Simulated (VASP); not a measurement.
# MgCdS (P4/mmm) in VASP: a series of runs

Runs on MgCdS. Level: PBE. Tasks: single point.

All numbers are computed with VASP 6.6.1; they aren't measurements. Logs are shortened: lines on timing, memory, paths and dates and some standing lists are left out, and cuts for length are marked.

## Step 1: The cell of the first run

Symmetry: P4/mmm, No. 123, tetragonal system. Conventional cell: a = 4.519 Å, b = 4.519 Å, c = 4.556 Å, α = 90.00°, β = 90.00°, γ = 90.00°. Mg (site symmetry 4/mmm) has 2 S at 2.28 Å within 3.0 Å. Cd (site symmetry 4/mmm) has 4 Mg at 3.20 Å and 8 S at 3.92 Å within 4.2 Å. Within 3.0 Å of S (site symmetry 4/mmm) lie 2 Mg at 2.28 Å.

The cell was generated, and may not be a known phase.

## Step 2: Single point, PBE

Contents of INCAR:

```
SYSTEM = MgCdS
PREC = Accurate
ENCUT = 600
EDIFF = 1E-6
ISMEAR = 0
SIGMA = 0.1
LREAL = .False.
LASPH = .True.
NELM = 120
ALGO = Normal
ISIF = 2
LWAVE = .False.
LCHARG = .False.
GGA = PE
NBANDS = 17
GGA_COMPAT = .False.
```

Contents of KPOINTS:

```
Automatic mesh
0
Gamma
  6 6 4
  0 0 0
```

Contents of POSCAR:

```
MgCdS
1.0
    4.5190116049      0.0000000000      0.0000000000
    0.0000000000      4.5190116049      0.0000000000
    0.0000000000      0.0000000000      4.5557787450
Mg Cd S
1 1 1
Direct
    0.5000000000      0.5000000000      0.5000000000
    0.0000000000      0.0000000000      0.5000000000
    0.5000000000      0.5000000000      0.0000000000
```

Potentials or basis: VASP PAW PBE potentials, release 64 (Mg, Cd, S).

Run with:

```
cat potpaw_PBE.64/Mg/POTCAR potpaw_PBE.64/Cd/POTCAR potpaw_PBE.64/S/POTCAR > POTCAR
mpirun -np 1 vasp_std > vasp.out
```

OUTCAR:

```text
SYSTEM = MgCdS
   PREC = Accurate
   ENCUT = 600
   EDIFF = 1E-6
   ISMEAR = 0
   LREAL = .False.
   LASPH = .True.
   NELM = 120
   ISIF = 2
   GGA = PE

 ion  position               nearest neighbor table
   1  0.500  0.500  0.500-   3 2.28   3 2.28   2 3.20   2 3.20   2 3.20   2 3.20
   2  0.000  0.000  0.500-   1 3.20   1 3.20   1 3.20   1 3.20
   3  0.500  0.500  0.000-   1 2.28   1 2.28

  LATTYP: Found a simple tetragonal cell.
 ALAT       =     4.5190116049
 C/A-ratio  =     1.0081361022

  Lattice vectors:

 A1 = (   4.5190116049,   0.0000000000,   0.0000000000)
 A2 = (   0.0000000000,   4.5190116049,   0.0000000000)
 A3 = (   0.0000000000,   0.0000000000,   4.5557787450)

Analysis of symmetry for initial positions (statically):
=====================================================================
 Subroutine PRICEL returns:
 Original cell was already a primitive cell.

 Routine SETGRP: Setting up the symmetry group for a
 simple tetragonal supercell.

 Subroutine GETGRP returns: Found 16 space group operations
 (whereof 16 operations were pure point group operations)
 out of a pool of 16 trial point group operations.

The static configuration has the point symmetry D_4h.

Analysis of symmetry for dynamics (positions and initial velocities):
=====================================================================
 Subroutine PRICEL returns:
 Original cell was already a primitive cell.

 Routine SETGRP: Setting up the symmetry group for a
 simple tetragonal supercell.

 Subroutine GETGRP returns: Found 16 space group operations
 (whereof 16 operations were pure point group operations)
 out of a pool of 16 trial point group operations.

The dynamic configuration has the point symmetry D_4h.

 Subroutine INISYM returns: Found 16 space group operations
 (whereof 16 operations are pure point group operations),
 and found     1 'primitive' translations

----------------------------------------------------------------------------------------

                                     Primitive cell

  volume of cell :      93.0357

  direct lattice vectors                    reciprocal lattice vectors
     4.519011605  0.000000000  0.000000000     0.221287327  0.000000000  0.000000000
[... 85 lines left out ...]
   LASPH  =      T    aspherical Exc in radial PAW
   ENCUT  =  600.0 eV  44.10 Ry    6.64 a.u.   9.03  9.03  9.10*2*pi/ulx,y,z
   NELM   =    120;   NELMIN=  2; NELMDL= -5     # of ELM steps
   EDIFF  = 0.1E-05   stopping-criterion for ELM
   LREAL  =      F    real-space projection
   EDIFFG = 0.1E-04   stopping-criterion for IOM
   NSW    =      0    number of steps for IOM
   IBRION =     -1    ionic relax: 0-MD 1-quasi-New 2-CG
   NFREE  =      0    steps in history (QN), initial steepest desc. (CG)
   ISIF   =      2    stress and relaxation
   ISYM   =      2    0-nonsym 1-usesym 2-fastsym
   POTIM  = 0.5000    time-step for ionic-motion
   TEBEG  =    0.0;   TEEND  =   0.0 temperature during run
   PSTRESS=    0.0 pullay stress
   NELECT =      20.0000    total number of electrons
   NUPDOWN=      -1.0000    fix difference up-down
   EMIN   =  10.00;   EMAX   =-10.00  energy-range for DOS
   EFERMI =   0.00;   METHOD = LEGACY
   ISMEAR =     0;   SIGMA  =   0.10  broadening in eV -4-tet -1-fermi 0-gaus
   EFERMI_NEDOS =   21; number of points for ismear=-14 and -15
   IALGO  =     38    algorithm
   IMIX   =      4    mixing-type and parameters
     AMIX     =   0.40;   BMIX     =  1.00
     AMIX_MAG =   1.60;   BMIX_MAG =  1.00
  volume/ion in A,a.u.               =      31.01       209.28
  Fermi-wavevector in a.u.,A,eV,Ry     =   0.980697  1.853249 13.085637  0.961767
  Thomas-Fermi vector in A             =   2.111647
   LORBIT       =      0    0 simple, 1 ext, 2 COOP (PROOUT), +10 PAW based schemes
   GGA     = PE    functional components
   LHFCALC =     F    Hartree Fock is set to
   AEXX    =    0.0000 exact exchange contribution
   IVDW    =     0    specifies the selected vdW correction
   LEPSILON=     F    determine dielectric tensor
   LRPA    =     F    only Hartree local field effects (RPA)
 non-spin polarized calculation
 Gauss-broadening in eV      SIGMA  =   0.10
  energy-cutoff  :      600.00
  volume of cell :       93.04
 maximum number of plane-waves:      3136
   NGX = 19   NGY = 19   NGZ = 19

 number of electron      20.0000001 magnetization

 Free energy of the ion-electron system (eV)
  ---------------------------------------------------
  ext. energy  EPLUGINS =         0.00000000
  ---------------------------------------------------
  free energy    TOTEN  =        -6.87323602 eV

  energy without entropy =       -6.87291600  energy(sigma->0) =       -6.87307601

 E-fermi :   0.4582     XC(G=0):  -7.9132

 val. band max:        0.3082436427   @ k =   0.5000   0.1667   0.0000
 cond. band min:       0.5890807139   @ k =   0.5000   0.0000   0.0000
 fundamental gap:      0.2808370712
 Fermi energy:         0.4581606420

 k-point     1 :       0.0000    0.0000    0.0000
  band No.  band energies     occupation
      1     -11.2387      2.00000
      2      -7.6818      2.00000
      3      -7.6752      2.00000
      4      -7.5833      2.00000
      5      -7.5054      2.00000
      6      -7.5054      2.00000
[... 457 lines left out ...]
      4      -7.5187      2.00000
      5      -7.5162      2.00000
      6      -7.5066      2.00000
[... 9 lines left out ...]
     16       6.6886      0.00000
     17       9.1403      0.00000

 [... further k-points ...]

------------------------ aborting loop because EDIFF is reached ----------------------------------------

  FORCE on cell =-STRESS in cart. coord.  units (eV):
  Direction    XX          YY          ZZ          XY          YZ          ZX
  --------------------------------------------------------------------------------------
  -------------------------------------------------------------------------------------
  Total        0.0034792      0.0034792     -0.0727385      0.0000000      0.0000000     -0.0000000
  in kB        0.0599162      0.0599162     -1.2526374      0.0000000      0.0000000     -0.0000000
  external PRESSURE =      -0.3776017 kB  Pullay stress =       0.0000000 kB

 VOLUME and BASIS-vectors are now :
 -----------------------------------------------------------------------------
  energy-cutoff  :      600.00
  volume of cell :       93.04
      direct lattice vectors                 reciprocal lattice vectors
     4.519011605  0.000000000  0.000000000     0.221287327  0.000000000  0.000000000
     0.000000000  4.519011605  0.000000000     0.000000000  0.221287327  0.000000000
     0.000000000  0.000000000  4.555778745     0.000000000  0.000000000  0.219501441

 POSITION                                       TOTAL-FORCE (eV/Angst)
 -----------------------------------------------------------------------------------
      2.25951      2.25951      2.27789         0.000000      0.000000      0.000000
      0.00000      0.00000      2.27789         0.000000      0.000000      0.000000
      2.25951      2.25951      0.00000         0.000000      0.000000      0.000000
 -----------------------------------------------------------------------------------
    total drift:                                0.000000      0.000000      0.000000

  FREE ENERGIE OF THE ION-ELECTRON SYSTEM (eV)
  ---------------------------------------------------
  free  energy   TOTEN  =        -6.8732360222 eV

  energy  without entropy=       -6.8729159987  energy(sigma->0) =       -6.87307601
```

OSZICAR:

```text
N       E                     dE             d eps       ncg     rms          rms(c)
DAV:   1     0.113527858301E+03    0.11353E+03   -0.92358E+03  1020   0.110E+03
DAV:   2    -0.165546329133E+01   -0.11518E+03   -0.10896E+03  1209   0.241E+02
DAV:   3    -0.828083650344E+01   -0.66254E+01   -0.66008E+01  1145   0.560E+01
DAV:   4    -0.833820632734E+01   -0.57370E-01   -0.57349E-01  1319   0.522E+00
DAV:   5    -0.833894295417E+01   -0.73663E-03   -0.73658E-03  1285   0.561E-01    0.476E+00
DAV:   6    -0.695750154534E+01    0.13814E+01   -0.30005E+00  1135   0.819E+00    0.377E+00
DAV:   7    -0.689212282266E+01    0.65379E-01   -0.53783E-01  1104   0.278E+00    0.214E+00
DAV:   8    -0.687790864697E+01    0.14214E-01   -0.68388E-02  1133   0.136E+00    0.384E-01
DAV:   9    -0.687336416343E+01    0.45445E-02   -0.36719E-02  1177   0.712E-01    0.292E-01
DAV:  10    -0.687346701047E+01   -0.10285E-03   -0.67209E-03  1174   0.332E-01    0.104E-01
DAV:  11    -0.687323174582E+01    0.23526E-03   -0.11981E-03  1140   0.160E-01    0.164E-02
DAV:  12    -0.687323421162E+01   -0.24658E-05   -0.13959E-04  1189   0.425E-02    0.849E-03
DAV:  13    -0.687323624446E+01   -0.20328E-05   -0.10169E-05  1141   0.140E-02    0.776E-03
DAV:  14    -0.687323602225E+01    0.22221E-06   -0.15553E-06   911   0.528E-03
   1 F= -.68732360E+01 E0= -.68730760E+01  d E =-.320024E-03
```

stdout:

```text
POSCAR found type information on POSCAR MgCdS
 POSCAR found :  3 types and       3 ions
 scaLAPACK will be used
 LDA part: xc-table for (Slater+PW92), standard interpolation
 POSCAR, INCAR and KPOINTS ok, starting setup
 FFT: planning ... GRIDC
 FFT: planning ... GRID_SOFT
 FFT: planning ... GRID
 WAVECAR not read
 entering main loop
```

Wall time 58 s (1 thread of Intel Xeon 8259CL, shared host); peak memory 0.24 GiB.

Results:

| Property | Result |
| --- | --- |
| Free energy | -6.8732 eV |
| Pressure | 0.0 GPa |
| Band gap on the k mesh | 0.28 eV (least direct gap 0.37 eV) |

A k mesh can miss the band edges.

## Step 3: Single point, PBE

This run uses another cell than the first one, of 31.35 Å³/atom.

Contents of INCAR:

```
PREC = Accurate
ENCUT = 600
EDIFF = 1E-6
ISMEAR = 0
SIGMA = 0.01
LREAL = F
LASPH = T
NELM = 120
ALGO = Normal
ISIF = 2
LWAVE = F
LCHARG = F
GGA = PE
NBANDS = 17
GGA_COMPAT = F
```

Contents of KPOINTS:

```
Automatic mesh
0
Gamma
  8 8 8
```

Contents of POSCAR:

```
MgCdS
1.0
    4.5465214602      0.0000000000      0.0000000000
    0.0000000000      4.5465214602      0.0000000000
    0.0000000000      0.0000000000      4.5493498236
Mg Cd S
1 1 1
Direct
    0.5000000000      0.5000000000      0.5000000000
    0.0000000000      0.0000000000      0.5000000000
    0.5000000000      0.5000000000      0.0000000000
```

Potentials or basis: VASP PAW PBE potentials, release 64 (Mg, Cd, S).

Run with:

```
cat potpaw_PBE.64/Mg/POTCAR potpaw_PBE.64/Cd/POTCAR potpaw_PBE.64/S/POTCAR > POTCAR
mpirun -np 1 vasp_std > vasp.out
```

Run time: 2.3 min. Hardware: 1 thread of Intel Xeon 8259CL, shared host; peak memory 0.33 GiB.

Results (log left out):

| Item | Value |
| --- | --- |
| Free energy | -6.8693 eV |
| Pressure | -0.1 GPa |
| Band gap on the k mesh | 0.06 eV (least direct gap 0.07 eV) |

Levels at points of the mesh, in eV from the valence-band top:
```
           k point  band 6  band 7  band 8  band 9  band 10  band 11  band 12  band 13  band 14  band 15
(0.00, 0.00, 0.00)   -7.91   -3.28   -2.89   -1.32    -1.32     3.88     4.26     4.26     4.82     5.46
(0.50, 0.00, 0.00)   -7.91   -3.62   -2.73   -1.04    -0.35     0.16     4.07     4.46     5.46     6.46
(0.50, 0.50, 0.00)   -7.93   -2.68   -2.36   -2.36    -1.70     2.39     2.39     2.43     6.11     6.76
(0.00, 0.00, 0.50)   -7.93   -5.04   -0.94   -0.93    -0.93     2.07     2.81     2.81     6.03     7.13
(0.50, 0.00, 0.50)   -7.91   -4.33   -2.29   -1.93    -0.87     1.85     4.08     4.73     4.91     6.02
(0.50, 0.50, 0.50)   -7.89   -3.81   -1.53   -1.53    -1.05     0.31     0.31     2.82     5.51     8.99
```

A k mesh can miss the band edges.
